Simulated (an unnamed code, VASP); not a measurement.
# ZnSiP2: VASP beside the unnamed code

The input INCAR:

```
  PREC = Accurate
  ENCUT = 500
  EDIFF = 1E-6
  ISMEAR = -1
  SIGMA = 0.05
  LREAL = False
  LASPH = True
  NELM = 120
  ALGO = Normal
  ISIF = 2
  LWAVE = False
  LCHARG = False
  GGA = PS
  NBANDS = 36
  GGA_COMPAT = False
```

KPOINTS

```
Automatic mesh
0
Gamma
  7 7 7
```

POSCAR

```
ZnSiP2
1.0
   -2.6503919847      2.6503919847      5.1593458773
    2.6503919847     -2.6503919847      5.1593458773
    2.6503919847      2.6503919847     -5.1593458773
Zn P Si
2 4 2
Direct
    0.7500000000      0.2500000000      0.5000000000
    0.0000000000      0.0000000000      0.0000000000
    0.1423012000      0.6250000000      0.0173012000
    0.6076988000      0.1250000000      0.9826988000
    0.8750000000      0.8576988000      0.4826988000
    0.3750000000      0.3923012000      0.5173012000
    0.2500000000      0.7500000000      0.5000000000
    0.5000000000      0.5000000000      0.0000000000
```

File input.yaml:

```yaml
crystal:
  lattice:
    - [-2.6503919847, 2.6503919847, 5.1593458773]
    - [2.6503919847, -2.6503919847, 5.1593458773]
    - [2.6503919847, 2.6503919847, -5.1593458773]
  atoms:
    - { symbol: Zn, position: [0.75, 0.25, 0.5] }
    - { symbol: Zn, position: [0.0, 0.0, 0.0] }
    - { symbol: P, position: [0.1423012, 0.625, 0.0173012] }
    - { symbol: P, position: [0.6076988, 0.125, 0.9826988] }
    - { symbol: P, position: [0.875, 0.8576988, 0.4826988] }
    - { symbol: P, position: [0.375, 0.3923012, 0.5173012] }
    - { symbol: Si, position: [0.25, 0.75, 0.5] }
    - { symbol: Si, position: [0.5, 0.5, 0.0] }
kpoints:
  mp_grid: { grid: [7, 7, 7] }
scf:
  occupations: { method: fermi_dirac, width: 0.05 }
hamiltonian:
  xc: pbesol
  pseudopotentials: { kind: all_electron, lapw: { basis_error: 0.001 } }
output:
  forces: true
  stress: true
  eigenvalues: true
```

Change from the starting cell: volume scaled by 0.96.

Alike in both runs: task single point; functional PBEsol; k mesh 7 × 7 × 7; occupations fermi-dirac, width 0.05 eV; no spin polarisation.

|  | VASP | unnamed code |
| --- | --- | --- |
| version | VASP 6.6.1 | unnamed code |
| potentials or method | VASP PAW PBE potentials, release 64 (Zn, P, Si), cutoff 500 eV | all-electron LAPW, scalar-relativistic |

The unnamed code gave:

| Quantity | Value |
| --- | --- |
| gap on the k mesh at the Fermi level (eV) | 1.11 |
| least direct gap on the mesh (eV) | 1.11 |
| pressure (GPa) | 3.3 |
| rms of the force components (eV/Å) | 0.109 |

**Question.** Which values does VASP return?

**Answer.** gap on the k mesh at the Fermi level (eV): 1.11; least direct gap on the mesh (eV): 1.11; pressure (GPa): 3.5; rms of the force components (eV/Å): 0.101.

VASP's potentials were made for PBE, not for PBEsol. Atom by atom the forces differ by 0.007 eV/Å (rms over components). The unnamed code ran all-electron here, and VASP with PAW potentials.

Run times:

- unnamed code: 58 s of wall time on 4 threads of an Intel Xeon Platinum 8375C (Ice Lake), started by `dft run input.yaml --threads 4 --pin off --max-ram 12288MiB --backend cpu --events-out ev --progress --plain --runs-dir out`.

Each run was timed once on a shared host, so it is rough. A time includes anything else that the run computed. The unnamed code was a development build.
